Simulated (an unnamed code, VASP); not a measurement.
**SnTeS: VASP beside the unnamed code**

```xyz
3
Lattice="3.7022 0.0000 0.0000 -1.8511 3.2062 0.0000 0.0000 0.0000 30.1487" Properties=species:S:1:pos:R:3 pbc="T T T"
Sn    0.0000    0.0000    9.1589
S     0.0000    2.1374   10.6112
Te    1.8511    1.0687    7.2299
```

Change from the starting cell: hydrostatic strain -5.0%.

Alike in both runs: task single point; functional HSE06; k mesh 6 × 6 × 1; occupations fermi-dirac, width 0.02 eV; no spin polarisation.

|  | VASP | unnamed code |
| --- | --- | --- |
| version | VASP 6.6.1 | unnamed code |
| potentials or method | VASP PAW PBE potentials, release 64 (Sn_d, S, Te) | plane waves, PAW |
| plane-wave cutoff (eV) | 400 | 420 |
| valence electrons in the cell | 26 | 36 |

|  | VASP | unnamed code | unnamed code less VASP |
| --- | --- | --- | --- |
| rms of the force components (eV/Å) | 0.079 | 0.071 | -0.0080 |

Atom by atom the forces differ by 0.014 eV/Å (rms over components). The functional is the same, so the differences come from potentials, cutoffs and numerics. VASP's potentials hold 26 valence electrons a cell and the unnamed code's 36, so a difference there can come from the potentials and not from the codes. The unnamed code's warnings: filled band counts differ across k points, stress exchange threshold loose, stress scf threshold loose.

Neither program's run includes spin-orbit coupling.

Run times:

|  | VASP | unnamed code |
| --- | --- | --- |
| wall time | not given | 114 s |
| run on | 1 core | 4 threads |
| processor | Intel Xeon 8259CL | Arm Neoverse V2 |
| launch command | `mpirun -np 1 vasp_std > vasp.out` | `dft run input.yaml --threads 4 --pin off --max-ram 5529MiB --backend cpu --events-out ev --progress --plain --runs-dir out` |

Each time is that of a single run on a shared host, so it is rough. A run may also have computed things that aren't shown. The unnamed code was a development build.
